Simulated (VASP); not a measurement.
Here is a VASP 6.6.1 calculation.

INCAR

```
SYSTEM = HfOs
  ALGO = Normal
  EDIFF = 1E-6
  ENCUT = 600
  GGA_COMPAT = .False.
  ISIF = 2
  ISMEAR = -1
  LASPH = .True.
  LCHARG = .False.
  LREAL = .False.
  LWAVE = .False.
  NBANDS = 16
  NELM = 120
  PREC = Accurate
  SIGMA = 0.08
```

File KPOINTS:

```
k-points
0
Gamma
  10 10 10
  0 0 0
```

File POSCAR:

```
HfOs
1.0
    3.1983684086      0.0000000000      0.0000000000
    0.0000000000      3.1983684086      0.0000000000
    0.0000000000      0.0000000000      3.1983684086
Hf Os
1 1
Direct
    0.0000000000      0.0000000000      0.0000000000
    0.5000000000      0.5000000000      0.5000000000
```

Potentials or basis: VASP PAW LDA potentials, release 64 (Hf_pv, Os).

The run is started by

```sh
$ cat potpaw_LDA.64/Hf_pv/POTCAR potpaw_LDA.64/Os/POTCAR > POTCAR
$ mpirun -np 1 vasp_std > vasp.out
```

Q: What does it give for the band gap on the k mesh?

A: Zero (bands 9 and 10 overlap by 1.42 eV).

Q: What does it give for the pressure?

A: -0.2 GPa.

Caveat: spin-orbit coupling is left out, which moves the levels of the heavy elements.

Cost: the LDA single point behind this (2 atoms in its input) needed 27 s (wall time) on one MPI rank of Intel Xeon 8481C. The host was shared with other jobs, which can slow a run.
